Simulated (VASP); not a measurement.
# MgAg2SnSe4 (I-4) in VASP: notebook, part 2 of 2

VASP 6.6.1. Earlier steps stand in the parts before.

## 3. Single point, PBE

This run uses another cell than the first one, of 28.19 Å³/atom.

The input, INCAR:

```
SYSTEM = MgAg2SnSe4
ALGO = Normal
EDIFF = 1E-7
ENCUT = 520
GGA = PE
ISIF = 2
ISMEAR = -1
LASPH = .TRUE.
LCHARG = .FALSE.
LREAL = .FALSE.
LWAVE = .FALSE.
NBANDS = 41
NELM = 80
PREC = Accurate
SIGMA = 0.02
```

The input, KPOINTS:

```
k-points
0
G
  6 6 6
  0 0 0
```

The input, POSCAR:

```
MgAg2SnSe4
1.0
   -3.0727077967      3.0727077967      5.9714304476
    3.0727077967     -3.0727077967      5.9714304476
    3.0727077967      3.0727077967     -5.9714304476
Ag Mg Sn Se
2 1 1 4
Direct
    0.0000000000      0.0000000000      0.0000000000
    0.7500000000      0.2500000000      0.5000000000
    0.2500000000      0.7500000000      0.5000000000
    0.5000000000      0.5000000000      0.0000000000
    0.1349149470      0.6219402112      1.0080662391
    0.3780597888      0.3861260279      0.5129747358
    0.6138739721      0.1268487079     -0.0080662391
    0.8731512921      0.8650850530      0.4870252642
```

Potentials or basis: VASP PAW PBE potentials, release 64 (Ag, Mg, Sn_d, Se).

On the command line:

```bash
$ cat potpaw_PBE.64/Ag/POTCAR potpaw_PBE.64/Mg/POTCAR potpaw_PBE.64/Sn_d/POTCAR potpaw_PBE.64/Se/POTCAR > POTCAR
$ mpirun -np 1 vasp_std > vasp.out
```

OUTCAR:

```text
SYSTEM = MgAg2SnSe4
   EDIFF = 1E-7
   ENCUT = 520
   GGA = PE
   ISIF = 2
   ISMEAR = -1
   LASPH = .TRUE.
   LREAL = .FALSE.
   NELM = 80
   PREC = Accurate

 ion  position               nearest neighbor table
   1  0.000  0.000  0.000-   7 2.69   6 2.69   8 2.69   5 2.69
   2  0.750  0.250  0.500-   8 2.66   6 2.66   5 2.66   7 2.66
   3  0.250  0.750  0.500-   5 2.60   7 2.60   6 2.60   8 2.60
   4  0.500  0.500  0.000-   7 2.59   6 2.59   8 2.59   5 2.59
   5  0.135  0.622  0.008-   4 2.59   3 2.60   2 2.66   1 2.69
   6  0.378  0.386  0.513-   4 2.59   3 2.60   2 2.66   1 2.69
   7  0.614  0.127  0.992-   4 2.59   3 2.60   2 2.66   1 2.69
   8  0.873  0.865  0.487-   4 2.59   3 2.60   2 2.66   1 2.69

  LATTYP: Found a body centered tetragonal cell.
 ALAT       =     6.1454155934
 C/A-ratio  =     1.9433772564

  Lattice vectors:

 A1 = (  -3.0727077967,   3.0727077967,   5.9714304476)
 A2 = (   3.0727077967,  -3.0727077967,   5.9714304476)
 A3 = (   3.0727077967,   3.0727077967,  -5.9714304476)

Analysis of symmetry for initial positions (statically):
=====================================================================
 Subroutine PRICEL returns:
 Original cell was already a primitive cell.

 Routine SETGRP: Setting up the symmetry group for a
 body centered tetragonal supercell.

 Subroutine GETGRP returns: Found  4 space group operations
 (whereof  4 operations were pure point group operations)
 out of a pool of 16 trial point group operations.

The static configuration has the point symmetry S_4 .

Analysis of symmetry for dynamics (positions and initial velocities):
=====================================================================
 Subroutine PRICEL returns:
 Original cell was already a primitive cell.

[... 134 lines left out ...]
   ISMEAR =    -1;   SIGMA  =   0.02  broadening in eV -4-tet -1-fermi 0-gaus
   EFERMI_NEDOS =   21; number of points for ismear=-14 and -15
   IALGO  =     38    algorithm
   IMIX   =      4    mixing-type and parameters
     AMIX     =   0.40;   BMIX     =  1.00
     AMIX_MAG =   1.60;   BMIX_MAG =  1.00
  volume/ion in A,a.u.               =      28.19       190.23
  Fermi-wavevector in a.u.,A,eV,Ry     =   1.064499  2.011611 15.417541  1.133157
  Thomas-Fermi vector in A             =   2.200019
   LORBIT       =      0    0 simple, 1 ext, 2 COOP (PROOUT), +10 PAW based schemes
   GGA     = PE    functional components
   LHFCALC =     F    Hartree Fock is set to
   AEXX    =    0.0000 exact exchange contribution
   IVDW    =     0    specifies the selected vdW correction
   LEPSILON=     F    determine dielectric tensor
   LRPA    =     F    only Hartree local field effects (RPA)
 non-spin polarized calculation
  energy-cutoff  :      520.00
  volume of cell :      225.52
 maximum number of plane-waves:      6122
   NGX = 27   NGY = 27   NGZ = 27

 number of electron      62.0000006 magnetization

 Free energy of the ion-electron system (eV)
  ---------------------------------------------------
  ext. energy  EPLUGINS =         0.00000000
  ---------------------------------------------------
  free energy    TOTEN  =       -28.81291130 eV

  energy without entropy =      -28.81290561  energy(sigma->0) =      -28.81290845

 E-fermi :   2.7307     XC(G=0):  -8.6790

 val. band max:        2.6047644636   @ k =   0.0000   0.0000   0.0000
 cond. band min:       2.8543771347   @ k =   0.0000   0.0000   0.0000
 fundamental gap:      0.2496126711
 Fermi energy:         2.7306763651

 k-point     1 :       0.0000    0.0000    0.0000
  band No.  band energies     occupation
      1     -19.1032      2.00000
      2     -19.1004      2.00000
      3     -19.1004      2.00000
      4     -19.0488      2.00000
      5     -19.0433      2.00000
      6     -10.4735      2.00000
[... 1045 lines left out ...]
     40       8.3517      0.00000
     41       8.4677      0.00000

 [... further k-points ...]
[... 5 lines left out ...]
  --------------------------------------------------------------------------------------
  -------------------------------------------------------------------------------------
  Total       -0.0249473     -0.0249473     -0.0295234      0.0000003      0.0000000      0.0000000
  in kB       -0.1772364     -0.1772364     -0.2097471      0.0000021      0.0000000      0.0000000
  external PRESSURE =      -0.1880733 kB  Pullay stress =       0.0000000 kB

 VOLUME and BASIS-vectors are now :
 -----------------------------------------------------------------------------
  energy-cutoff  :      520.00
  volume of cell :      225.52
      direct lattice vectors                 reciprocal lattice vectors
    -3.072707797  3.072707797  5.971430448     0.000000000  0.162722925  0.083732031
     3.072707797 -3.072707797  5.971430448     0.162722925  0.000000000  0.083732031
     3.072707797  3.072707797 -5.971430448     0.162722925  0.162722925  0.000000000

 POSITION                                       TOTAL-FORCE (eV/Angst)
 -----------------------------------------------------------------------------------
      0.00000      0.00000      0.00000         0.000000     -0.000000     -0.000000
     -0.00000      3.07271      2.98572         0.000000     -0.000000     -0.000000
      3.07271     -0.00000      2.98572         0.000000     -0.000000     -0.000000
      0.00000      0.00000      5.97143         0.000000     -0.000000     -0.000000
      1.52127     -1.47170      4.47134         0.006836      0.001365     -0.006440
      1.60101      1.55144      1.50009         0.001365     -0.006836      0.006440
      1.55144      4.54441     -1.50009        -0.006836     -0.001365     -0.006440
      1.47170      1.52127      7.47152        -0.001365      0.006836      0.006440
 -----------------------------------------------------------------------------------
    total drift:                                0.000001      0.000001      0.000001

  FREE ENERGIE OF THE ION-ELECTRON SYSTEM (eV)
  ---------------------------------------------------
  free  energy   TOTEN  =       -28.8129112979 eV

  energy  without entropy=      -28.8129056106  energy(sigma->0) =      -28.81290845
```

OSZICAR:

```text
N       E                     dE             d eps       ncg     rms          rms(c)
DAV:   1     0.485013330206E+03    0.48501E+03   -0.26596E+04  3024   0.146E+03
DAV:   2     0.317614100693E+02   -0.45325E+03   -0.42804E+03  3042   0.357E+02
DAV:   3    -0.271411541066E+02   -0.58903E+02   -0.57285E+02  3530   0.121E+02
DAV:   4    -0.298292482046E+02   -0.26881E+01   -0.26706E+01  3548   0.286E+01
DAV:   5    -0.298928294700E+02   -0.63581E-01   -0.63540E-01  3943   0.453E+00    0.869E+00
DAV:   6    -0.288275761155E+02    0.10653E+01   -0.22713E+00  3698   0.140E+01    0.662E+00
DAV:   7    -0.288111771558E+02    0.16399E-01   -0.13889E+00  3357   0.492E+00    0.296E+00
DAV:   8    -0.288090881229E+02    0.20890E-02   -0.34232E-02  3433   0.110E+00    0.113E+00
DAV:   9    -0.288119450269E+02   -0.28569E-02   -0.11605E-02  3266   0.524E-01    0.200E-01
DAV:  10    -0.288124346145E+02   -0.48959E-03   -0.77330E-04  3778   0.256E-01    0.980E-02
DAV:  11    -0.288128728076E+02   -0.43819E-03   -0.48905E-04  3101   0.932E-02    0.216E-02
DAV:  12    -0.288129053362E+02   -0.32529E-04   -0.41734E-05  3959   0.400E-02    0.734E-03
DAV:  13    -0.288129106674E+02   -0.53313E-05   -0.85841E-06  3126   0.148E-02    0.337E-03
DAV:  14    -0.288129112999E+02   -0.63250E-06   -0.69317E-07  3690   0.651E-03    0.121E-03
DAV:  15    -0.288129112979E+02    0.20036E-08   -0.25753E-07  2603   0.244E-03
   1 F= -.28812911E+02 E0= -.28812908E+02  d E =-.568732E-05
```

stdout:

```text
POSCAR found type information on POSCAR AgMgSnSe
 POSCAR found :  4 types and       8 ions
 scaLAPACK will be used
 LDA part: xc-table for (Slater+PW92), standard interpolation
 POSCAR, INCAR and KPOINTS ok, starting setup
 FFT: planning ... GRIDC
 FFT: planning ... GRID_SOFT
 FFT: planning ... GRID
 WAVECAR not read
 entering main loop
```

Wall time 7 min (1 thread of Intel Xeon Platinum 8259CL at 2.50GHz (Skylake/Cascade Lake), shared host); peak memory 0.67 GiB.

What came out:

```yaml
Free_energy: -28.8129 eV
Pressure: 0.0 GPa
Largest_force: 0.009 eV/Å
Band_gap_on_the_k_mesh: 0.25 eV
```

Forces in eV/Å, atoms in the order of the input:
```
Ag   0.000  0.000  0.000
Ag   0.000  0.000  0.000
Mg   0.000  0.000  0.000
Sn   0.000  0.000  0.000
Se   0.007  0.001 -0.006
Se   0.001 -0.007  0.006
Se  -0.007 -0.001 -0.006
Se  -0.001  0.007  0.006
```

Caveat: semilocal functionals underestimate gaps, and a narrow one can read as zero; spin-orbit coupling is left out, which moves the levels of the heavy elements.
